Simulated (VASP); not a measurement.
# Al2Cl (Fm-3m) in VASP: single point with PBE

Aim: the single point of Al2Cl with PBE.

All numbers are computed with VASP 6.6.1; they aren't measurements. Logs are shortened: lines on timing, memory, paths and dates and some standing lists are left out, and cuts for length are marked.

## 1. The cell of the first run

It takes space group Fm-3m (No. 225, cubic). The conventional cell has a = 6.317 Å, b = 6.317 Å, c = 6.317 Å, α = 90.00°, β = 90.00°, γ = 90.00°. Within 3.6 Å of Al (site symmetry -43m) lie 4 Cl at 2.74 Å and 6 Al at 3.16 Å. Within 3.6 Å of Cl (site symmetry m-3m) lie 8 Al at 2.74 Å.

The cell was generated, and may not be a known phase.

## 2. Single point, PBE

Input file INCAR:

```
SYSTEM = Al2Cl
PREC = Accurate
ENCUT = 500
EDIFF = 1E-6
ISMEAR = 0
SIGMA = 0.1
LREAL = .False.
LASPH = .True.
NELM = 120
ALGO = Normal
ISIF = 2
LWAVE = .False.
LCHARG = .False.
GGA = PE
NBANDS = 14
GGA_COMPAT = .False.
```

Input file KPOINTS:

```
Automatic mesh
0
Gamma
  6 6 6
  0 0 0
```

Input file POSCAR:

```
Al2Cl
1.0
    0.0000000000      3.1586756100      3.1586756100
    3.1586756100      0.0000000000      3.1586756100
    3.1586756100      3.1586756100      0.0000000000
Al Cl
2 1
Direct
    0.2500000000      0.2500000000      0.2500000000
    0.7500000000      0.7500000000      0.7500000000
    0.0000000000      0.0000000000      0.0000000000
```

Potentials or basis: VASP PAW PBE potentials, release 64 (Al, Cl).

On the command line:

```bash
> cat potpaw_PBE.64/Al/POTCAR potpaw_PBE.64/Cl/POTCAR > POTCAR
> mpirun -np 1 vasp_std > vasp.out
```

OUTCAR:

```text
SYSTEM = Al2Cl
   PREC = Accurate
   ENCUT = 500
   EDIFF = 1E-6
   ISMEAR = 0
   LREAL = .False.
   LASPH = .True.
   NELM = 120
   ISIF = 2
   GGA = PE

 ion  position               nearest neighbor table
   1  0.250  0.250  0.250-   3 2.74   3 2.74   3 2.74   3 2.74   2 3.16   2 3.16   2 3.16   2 3.16
                             2 3.16   2 3.16
   2  0.750  0.750  0.750-   3 2.74   3 2.74   3 2.74   3 2.74   1 3.16   1 3.16   1 3.16   1 3.16
                             1 3.16   1 3.16
   3  0.000  0.000  0.000-   1 2.74   2 2.74   2 2.74   2 2.74   2 2.74   1 2.74   1 2.74   1 2.74

  LATTYP: Found a face centered cubic cell.
 ALAT       =     6.3173512200

  Lattice vectors:

 A1 = (   0.0000000000,   3.1586756100,   3.1586756100)
 A2 = (   3.1586756100,   0.0000000000,   3.1586756100)
 A3 = (   3.1586756100,   3.1586756100,   0.0000000000)

Analysis of symmetry for initial positions (statically):
=====================================================================
 Subroutine PRICEL returns:
 Original cell was already a primitive cell.

 Routine SETGRP: Setting up the symmetry group for a
 face centered cubic supercell.

 Subroutine GETGRP returns: Found 48 space group operations
 (whereof 48 operations were pure point group operations)
 out of a pool of 48 trial point group operations.

The static configuration has the point symmetry O_h .

Analysis of symmetry for dynamics (positions and initial velocities):
=====================================================================
 Subroutine PRICEL returns:
 Original cell was already a primitive cell.

 Routine SETGRP: Setting up the symmetry group for a
 face centered cubic supercell.

 Subroutine GETGRP returns: Found 48 space group operations
 (whereof 48 operations were pure point group operations)
 out of a pool of 48 trial point group operations.

The dynamic configuration has the point symmetry O_h .

 Subroutine INISYM returns: Found 48 space group operations
 (whereof 48 operations are pure point group operations),
 and found     1 'primitive' translations

----------------------------------------------------------------------------------------

                                     Primitive cell

  volume of cell :      63.0297

  direct lattice vectors                    reciprocal lattice vectors
     0.000000000  3.158675610  3.158675610    -0.158294191  0.158294191  0.158294191
     3.158675610  0.000000000  3.158675610     0.158294191 -0.158294191  0.158294191
     3.158675610  3.158675610  0.000000000     0.158294191  0.158294191 -0.158294191

  length of vectors
     4.467041887  4.467041887  4.467041887     0.274173581  0.274173581  0.274173581

  position of ions in fractional coordinates (direct lattice)
     0.250000000  0.250000000  0.250000000
     0.750000000  0.750000000  0.750000000
     0.000000000  0.000000000  0.000000000

  ion indices of the primitive-cell ions
   primitive index   ion index
                 1           1
                 2           2
                 3           3

----------------------------------------------------------------------------------------

 KPOINTS: Automatic mesh

Automatic generation of k-mesh.
 Grid dimensions read from file:
 generate k-points for:    6    6    6

 Generating k-lattice:

  Cartesian coordinates                     Fractional coordinates (reciprocal lattice)
    -0.026382365  0.026382365  0.026382365     0.166666667  0.000000000  0.000000000
     0.026382365 -0.026382365  0.026382365     0.000000000  0.166666667  0.000000000
     0.026382365  0.026382365 -0.026382365     0.000000000  0.000000000  0.166666667

  Length of vectors
     0.045695597  0.045695597  0.045695597

  Shift w.r.t. Gamma in fractional coordinates (k-lattice)
     0.000000000  0.000000000  0.000000000

 Subroutine IBZKPT returns following result:
 ===========================================

 Found     16 irreducible k-points:

 Following reciprocal coordinates:
            Coordinates               Weight
  0.000000  0.000000  0.000000      1.000000
  0.166667  0.000000  0.000000      8.000000
  0.333333  0.000000  0.000000      8.000000
  0.500000  0.000000  0.000000      4.000000
  0.166667  0.166667  0.000000      6.000000
  0.333333  0.166667  0.000000     24.000000
[... 8 lines left out ...]
 -0.333333  0.333333  0.166667     24.000000
 -0.333333  0.500000  0.166667     12.000000
   k-points           NKPTS =     16   k-points in BZ     NKDIM =     16   number of bands    NBANDS=     14
   number of dos      NEDOS =    301   number of ions     NIONS =      3
   total plane-waves  NPLWV =  46656
   dimension x,y,z NGX =    36 NGY =   36 NGZ =   36
   dimension x,y,z NGXF=    72 NGYF=   72 NGZF=   72
   ions per type =               2   1
   NGX,Y,Z   is equivalent  to a cutoff of  13.40, 13.40, 13.40 a.u.
   NGXF,Y,Z  is equivalent  to a cutoff of  26.80, 26.80, 26.80 a.u.
 SYSTEM =  Al2Cl
   PREC   = accura    normal or accurate (medium, high low for compatibility)
   ISTART =      0    job   : 0-new  1-cont  2-samecut
   ICHARG =      2    charge: 1-file 2-atom 10-const
   ISPIN  =      1    spin polarized calculation?
   LNONCOLLINEAR =      F non collinear calculations
   LSORBIT =      F    spin-orbit coupling
   LASPH  =      T    aspherical Exc in radial PAW
   ENCUT  =  500.0 eV  36.75 Ry    6.06 a.u.   8.14  8.14  8.14*2*pi/ulx,y,z
   NELM   =    120;   NELMIN=  2; NELMDL= -5     # of ELM steps
   EDIFF  = 0.1E-05   stopping-criterion for ELM
   LREAL  =      F    real-space projection
   EDIFFG = 0.1E-04   stopping-criterion for IOM
   NSW    =      0    number of steps for IOM
   IBRION =     -1    ionic relax: 0-MD 1-quasi-New 2-CG
   NFREE  =      0    steps in history (QN), initial steepest desc. (CG)
   ISIF   =      2    stress and relaxation
   ISYM   =      2    0-nonsym 1-usesym 2-fastsym
   POTIM  = 0.5000    time-step for ionic-motion
   TEBEG  =    0.0;   TEEND  =   0.0 temperature during run
   PSTRESS=    0.0 pullay stress
   NELECT =      13.0000    total number of electrons
   NUPDOWN=      -1.0000    fix difference up-down
   EMIN   =  10.00;   EMAX   =-10.00  energy-range for DOS
   EFERMI =   0.00;   METHOD = LEGACY
   ISMEAR =     0;   SIGMA  =   0.10  broadening in eV -4-tet -1-fermi 0-gaus
   EFERMI_NEDOS =   21; number of points for ismear=-14 and -15
   IALGO  =     38    algorithm
   IMIX   =      4    mixing-type and parameters
     AMIX     =   0.40;   BMIX     =  1.00
     AMIX_MAG =   1.60;   BMIX_MAG =  1.00
  volume/ion in A,a.u.               =      21.01       141.78
  Fermi-wavevector in a.u.,A,eV,Ry     =   0.967255  1.827847 12.729366  0.935582
  Thomas-Fermi vector in A             =   2.097125
   LORBIT       =      0    0 simple, 1 ext, 2 COOP (PROOUT), +10 PAW based schemes
   GGA     = PE    functional components
   LHFCALC =     F    Hartree Fock is set to
   AEXX    =    0.0000 exact exchange contribution
   IVDW    =     0    specifies the selected vdW correction
   LEPSILON=     F    determine dielectric tensor
   LRPA    =     F    only Hartree local field effects (RPA)
 non-spin polarized calculation
 Gauss-broadening in eV      SIGMA  =   0.10
  energy-cutoff  :      500.00
  volume of cell :       63.03
 maximum number of plane-waves:      1639
 NGX is ok and might be reduce to    36

 number of electron      13.0000000 magnetization

 Free energy of the ion-electron system (eV)
  ---------------------------------------------------
  ext. energy  EPLUGINS =         0.00000000
  ---------------------------------------------------
  free energy    TOTEN  =        -7.30446065 eV

  energy without entropy =       -7.29498518  energy(sigma->0) =       -7.29972291

 E-fermi :   5.7429     XC(G=0):  -9.3225

 val. band max:        5.6700521410   @ k =   0.5000   0.0000   0.0000
 cond. band min:       5.7458602541   @ k =   0.5000   0.1667   0.0000
 fundamental gap:      0.0758081131
 Fermi energy:         5.7428911247

 k-point     1 :       0.0000    0.0000    0.0000
  band No.  band energies     occupation
      1     -11.8401      2.00000
      2      -0.0412      2.00000
      3       0.0125      2.00000
      4       0.0125      2.00000
      5       0.0125      2.00000
      6       5.9120      0.01680
      7       5.9120      0.01680
      8       5.9120      0.01680
      9       6.8812      0.00000
     10      10.4292      0.00000
     11      10.4292      0.00000
     12      10.9033      0.00000
     13      10.9033      0.00000
     14      10.9033      0.00000

 k-point     2 :       0.1667    0.0000    0.0000
  band No.  band energies     occupation
      1     -11.7845      2.00000
      2      -1.2991      2.00000
      3      -0.0683      2.00000
      4      -0.0683      2.00000
      5       1.2813      2.00000
      6       4.8320      2.00000
      7       6.1723      0.00000
      8       6.1723      0.00000
      9       8.4968      0.00000
     10       9.2258      0.00000
     11       9.2258      0.00000
     12      10.6325      0.00000
     13      12.9521      0.00000
     14      12.9521      0.00000

 k-point     3 :       0.3333    0.0000    0.0000
  band No.  band energies     occupation
      1     -11.6686      2.00000
      2      -2.2162      2.00000
      3      -0.2147      2.00000
      4      -0.2147      2.00000
      5       1.7478      2.00000
      6       4.9846      2.00000
      7       6.4228      0.00000
      8       6.4228      0.00000
      9       8.7589      0.00000
     10       9.1859      0.00000
     11       9.1859      0.00000
     12      11.5245      0.00000
     13      13.5038      0.00000
     14      14.0350      0.00000
[... 188 lines left out ...]
 k-point    15 :      -0.3333    0.3333    0.1667
  band No.  band energies     occupation
      1     -11.5516      2.00000
      2      -2.1023      2.00000
      3      -1.5764      2.00000
      4      -0.6781      2.00000
      5       3.6709      2.00000
      6       4.7380      2.00000
      7       5.4226      1.99999
      8       6.6360      0.00000
      9       8.2391      0.00000
     10       9.2469      0.00000
     11      11.9794      0.00000
     12      12.1816      0.00000
     13      13.6453      0.00000
     14      13.8876      0.00000

 k-point    16 :      -0.3333    0.5000    0.1667
  band No.  band energies     occupation
      1     -11.5326      2.00000
      2      -2.2039      2.00000
      3      -1.4027      2.00000
      4      -0.8974      2.00000
      5       3.7599      2.00000
      6       4.4997      2.00000
      7       5.2325      2.00000
      8       6.6130      0.00000
      9       8.6196      0.00000
     10       9.9148      0.00000
     11      11.7992      0.00000
     12      12.5959      0.00000
     13      14.0815      0.00000
     14      14.2895      0.00000

------------------------ aborting loop because EDIFF is reached ----------------------------------------

  FORCE on cell =-STRESS in cart. coord.  units (eV):
  Direction    XX          YY          ZZ          XY          YZ          ZX
  --------------------------------------------------------------------------------------
  -------------------------------------------------------------------------------------
  Total        3.9925295      3.9925295      3.9925295      0.0000000      0.0000000      0.0000000
  in kB      101.4877525    101.4877525    101.4877525      0.0000000      0.0000000      0.0000000
  external PRESSURE =     101.4877525 kB  Pullay stress =       0.0000000 kB

 VOLUME and BASIS-vectors are now :
 -----------------------------------------------------------------------------
  energy-cutoff  :      500.00
  volume of cell :       63.03
      direct lattice vectors                 reciprocal lattice vectors
     0.000000000  3.158675610  3.158675610    -0.158294191  0.158294191  0.158294191
     3.158675610  0.000000000  3.158675610     0.158294191 -0.158294191  0.158294191
     3.158675610  3.158675610  0.000000000     0.158294191  0.158294191 -0.158294191

 POSITION                                       TOTAL-FORCE (eV/Angst)
 -----------------------------------------------------------------------------------
      1.57934      1.57934      1.57934        -0.000000     -0.000000     -0.000000
      4.73801      4.73801      4.73801         0.000000      0.000000      0.000000
      0.00000      0.00000      0.00000         0.000000      0.000000      0.000000
 -----------------------------------------------------------------------------------
    total drift:                               -0.000000      0.000000      0.000000

  FREE ENERGIE OF THE ION-ELECTRON SYSTEM (eV)
  ---------------------------------------------------
  free  energy   TOTEN  =        -7.3044606473 eV

  energy  without entropy=       -7.2949851764  energy(sigma->0) =       -7.29972291
```

It took 8.6 s on 1 thread of Intel Xeon 8481C, shared host; peak memory 0.2 GiB.

What came out:

* Free energy: -7.3045 eV
* Pressure: 10.1 GPa
* Band gap on the k mesh: zero (an odd number of electrons rules out a gap without spin polarisation)

Levels at points of the mesh, in eV from the Fermi level:
| k point | band 3 | band 4 | band 5 | band 6 | band 7 | band 8 | band 9 | band 10 |
| --- | --- | --- | --- | --- | --- | --- | --- | --- |
| (0.00, 0.00, 0.00) | -5.73 | -5.73 | -5.73 | 0.17 | 0.17 | 0.17 | 1.14 | 4.69 |
| (0.50, 0.00, 0.00) | -6.02 | -6.02 | -4.08 | -0.07 | 0.64 | 0.64 | 2.83 | 4.17 |
| (0.50, 0.50, 0.00) | -6.53 | -6.53 | -2.95 | -2.10 | 0.07 | 2.51 | 2.51 | 5.48 |

Caveat: the cell stands under pressure.

The gap in the log of VASP goes by the Fermi energy; the results here count the filled bands.